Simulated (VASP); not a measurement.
Al2O3: single point with PBE

Al2O3:

```
CELL_PARAMETERS angstrom
2.40394 1.38792 4.37421
-2.40394 1.38792 4.37421
0.00000 -2.77583 4.37421
ATOMIC_POSITIONS crystal
Al 0.64789 0.64789 0.64789
Al 0.85211 0.85211 0.85211
Al 0.14789 0.14789 0.14789
Al 0.35211 0.35211 0.35211
O 0.44385 0.05615 0.75000
O 0.94385 0.25000 0.55615
O 0.05615 0.75000 0.44385
O 0.75000 0.44385 0.05615
O 0.25000 0.55615 0.94385
O 0.55615 0.94385 0.25000
```

```yaml
Program: VASP 6.6.1
Task: single point
Functional: PBE
Potentials_or_basis: VASP PAW PBE potentials, release 64 (Al, O)
Cutoff: 600 eV
k_mesh: 7 × 7 × 7
Occupations: gaussian, width 0.01 eV
Spin: no spin polarisation
```

```json
{
  "Pressure": "-0.4 GPa",
  "Largest force": "0.010 eV/Å",
  "Band gap on the k mesh": "5.86 eV"
}
```

Forces in eV/Å, atoms in the order of the input:
```
Al   0.000  0.000 -0.010
Al   0.000  0.000  0.010
Al   0.000  0.000 -0.010
Al   0.000  0.000  0.010
O   -0.002  0.000  0.000
O   -0.001 -0.002  0.000
O    0.001  0.002  0.000
O    0.001 -0.002  0.000
O   -0.001  0.002  0.000
O    0.002  0.000  0.000
```

Levels at points of the mesh, in eV from the valence-band top:
```
           k point  band 21  band 22  band 23  band 24  band 25  band 26  band 27  band 28
(0.00, 0.00, 0.00)    -0.46    -0.03    -0.03     0.00     5.86     8.91    10.37    11.27
```

Run time: 4.8 min on 1 thread of Intel Xeon 8481C, on a shared host, peak memory 0.31 GiB.

A k mesh can miss the band edges.
